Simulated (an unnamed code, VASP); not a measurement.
**Si: VASP beside the unnamed code**

```
Si
1.0
     0.00000    2.71056    2.71056
     2.71056    0.00000    2.71056
     2.71056    2.71056    0.00000
Si
2
Direct
  0.50000 0.50000 0.50000
  0.75000 0.75000 0.75000
```

Alike in both runs: task relaxation of cell and atoms; functional PBE; dispersion D3(BJ); k mesh 12 × 12 × 12; occupations gaussian, width 0.02 eV; no spin polarisation.

```csv
,VASP,unnamed code
version,VASP 6.6.1,unnamed code
potentials or method,"VASP PAW PBE potentials, release 64 (Si)","scalar-relativistic, plane waves, PAW"
plane-wave cutoff (eV),500,420
valence electrons in the cell,8,8
```

```csv
,VASP,unnamed code,unnamed code less VASP
"gap on the k mesh at the Fermi level, each at its own relaxed structure (eV)",0.56,0.56,0.000
relaxed volume (Å³/atom),19.90,19.91,+0.015
relaxed length of the cell vector where the two differ most in proportion (Å),3.832,3.833,+0.0010
```

Run times:

|  | VASP | unnamed code |
| --- | --- | --- |
| wall time | not given | 3.5 s |
| run on | 1 core | 2 threads |
| processor | Intel Xeon 8259CL | Intel Xeon at 2.6 GHz (Ice Lake) |
| launch command | `mpirun -np 1 vasp_std > vasp.out` | `dft run input.yaml --threads 2 --pin off --max-ram 6144MiB --backend cpu --events-out ev --progress --plain --runs-dir out` |

Each time is that of a single run on a shared host, so it is rough. The unnamed code's time covers its whole relaxation, of 2 steps. The unnamed code was a development build. These times show the scale of the cost.
